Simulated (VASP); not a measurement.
ScAl2N3:

```
Sc Al N
1.0
     4.32691    0.00000    0.00000
    -2.16346    3.74721    0.00000
     0.00000    0.00000    5.12260
Sc Al N
1 2 3
Direct
  0.00000 0.00000 0.00000
  0.00000 0.00000 0.33085
  0.00000 0.00000 0.66915
  0.44743 0.00000 0.50000
  0.00000 0.44743 0.50000
  0.55257 0.55257 0.50000
```

The cell was generated, and may not be a known phase.

```yaml
Program: VASP 6.6.1
Task: relaxation of cell and atoms
Functional: PBE
Potentials_or_basis: VASP PAW PBE potentials, release 64 (Sc_sv, Al, N)
Cutoff: 600 eV
k_mesh: 3 × 3 × 3
Occupations: gaussian, width 0.15 eV
Spin: no spin polarisation
```

At the start: pressure 48.2 GPa; volume 13.84 Å³/atom.

Question: How do energy, volume and symmetry change on relaxing?

Answer: Over 10 steps the energy falls by 3482.1 meV/atom and the volume is 16.30 Å³/atom (+17.8 %); space group P-62m (No. 189, to 0.1 Å) before and after.

Step by step:
```csv
step,energy change (eV),largest force (eV/Å),pressure (GPa),volume (Å³)
1,0.0000,2.9508,48.25,83.06
2,-18.6826,1.7421,-18.28,126.44
3,-19.5784,2.4521,-9.77,114.90
4,-19.6432,2.3673,-11.19,116.57
5,-20.7304,2.0471,3.55,98.66
6,-20.8205,0.9885,-0.87,102.07
7,-20.8802,0.0708,-1.24,100.26
8,-20.8849,0.2429,-1.41,99.43
9,-20.8891,0.1619,1.12,96.77
10,-20.8923,0.0726,0.09,97.81
```

Final structure:
```
Sc Al N
1.0
     3.78125    0.00000    0.00000
    -1.89063    3.27466    0.00000
     0.00000    0.00000    7.89905
Sc Al N
1 2 3
Direct
  0.00000 0.00000 0.00000
  0.00000 0.00000 0.34662
  0.00000 0.00000 0.65338
  0.40111 0.00000 0.50000
  0.00000 0.40111 0.50000
  0.59889 0.59889 0.50000
```

Caveat: the k points lie up to 0.64 Å⁻¹ apart in the final cell, too coarse for converged energies and pressures of a metal; the volume moved by over 15 % at a fixed basis, so the end points are rough; the relaxation stopped at a loose force limit of 0.08 eV/Å, so its end isn't a converged minimum.

Timing: the PBE cell relaxation behind this (6 atoms in its input) took 3.3 min of wall time on one MPI rank of Intel Xeon 8481C. Launch command: `mpirun -np 1 vasp_std > vasp.out`. The host was shared with other jobs, which can slow a run.
